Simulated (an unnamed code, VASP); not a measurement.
**Two plane-wave programs on V**

```
V
1.0
    -1.49125    1.49125    1.49125
     1.49125   -1.49125    1.49125
     1.49125    1.49125   -1.49125
V
1
Direct
  0.00000 0.00000 0.00000
```

Alike in both runs: functional r2SCAN; k mesh 20 × 20 × 20; occupations gaussian, width 0.1 eV; collinear spin.

The unnamed code relaxed the structure, and its values are those at the end. VASP's run is a single point on that final structure, the one shown.

```csv
,VASP,unnamed code
version,VASP 6.6.1,unnamed code
potentials or method,"VASP PAW PBE potentials, release 64 (V_sv)","scalar-relativistic, plane waves, PAW"
plane-wave cutoff (eV),520,500
valence electrons in the cell,13,13
```

|  | VASP | unnamed code | unnamed code less VASP |
| --- | --- | --- | --- |
| gap on the k mesh at the Fermi level (eV) | none | none | - |
| pressure (GPa) | 0.7 | -0.1 | -0.72 |
| net moment per atom (μB) | 0.00 | 0.00 | 0.000 |

VASP's potentials were made for PBE, not for r2SCAN. A gap of «none» marks a metal or a gap that the smearing closes. The unnamed code's warnings: seeded moment not kept.

Run times:

- unnamed code: 74 s of wall time on 1 thread (processor not recorded), started by `dft run input.yaml --threads 1 --pin off --max-ram 1331MiB --backend cpu --events-out ev --progress --plain --runs-dir out`.

Each time is that of a single run on a host shared with other jobs, which can slow it. The unnamed code's time covers its whole relaxation, of 3 steps. The unnamed code was a development build.
